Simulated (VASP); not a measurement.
# HfS2: single point with PBE+D3(BJ)

The system is HfS2, a slab with vacuum.

```
Hf S
1.0
     3.61836    0.00000    0.00000
    -1.80918    3.13359    0.00000
     0.00000    0.00000   23.32183
Hf S
2 4
Direct
  0.00000 0.00000 0.25536
  0.00000 0.00000 0.52124
  0.33333 0.66667 0.31777
  0.66667 0.33333 0.19295
  0.33333 0.66667 0.58365
  0.66667 0.33333 0.45884
```

This cell differs from its parent crystal: layers slid over each other.

```json
{
 "Program": "VASP 6.6.1",
 "Task": "single point",
 "Functional": "PBE",
 "Dispersion": "D3(BJ)",
 "Potentials or basis": "VASP PAW PBE potentials, release 64 (Hf_pv, S)",
 "Cutoff": "400 eV",
 "k mesh": "9 × 9 × 1",
 "Occupations": "gaussian, width 0.05 eV",
 "Spin": "no spin polarisation",
 "Dipole correction": "yes",
 "Further INCAR settings": "ALGO = Normal; EDIFF = 1e-06; NBANDS = 31; NELMDL = -8"
}
```

| Quantity | Value |
| --- | --- |
| Largest force | 0.072 eV/Å |
| Band gap on the k mesh | 1.20 eV (least direct gap 2.06 eV) |
| Dispersion energy per atom | -0.269 eV |

Forces on the atoms (eV/Å):
```
Hf   0.000  0.000  0.049
Hf   0.000  0.000 -0.049
S    0.000  0.000 -0.010
S    0.000  0.000  0.072
S    0.000  0.000 -0.072
S    0.000  0.000  0.010
```

Levels at points of the mesh, in eV from the valence-band top:
| k point | band 20 | band 21 | band 22 | band 23 | band 24 | band 25 |
| --- | --- | --- | --- | --- | --- | --- |
| (0.00, 0.00, 0.00) | -0.04 | 0.00 | 0.00 | 2.06 | 2.06 | 2.07 |

It took 2.3 min on 1 thread of Intel Xeon 8259CL (shared host), peak memory 0.3 GiB.

Caveat: the cell differs from its parent crystal (layers slid over each other); spin-orbit coupling is left out, which moves the levels of the heavy elements.
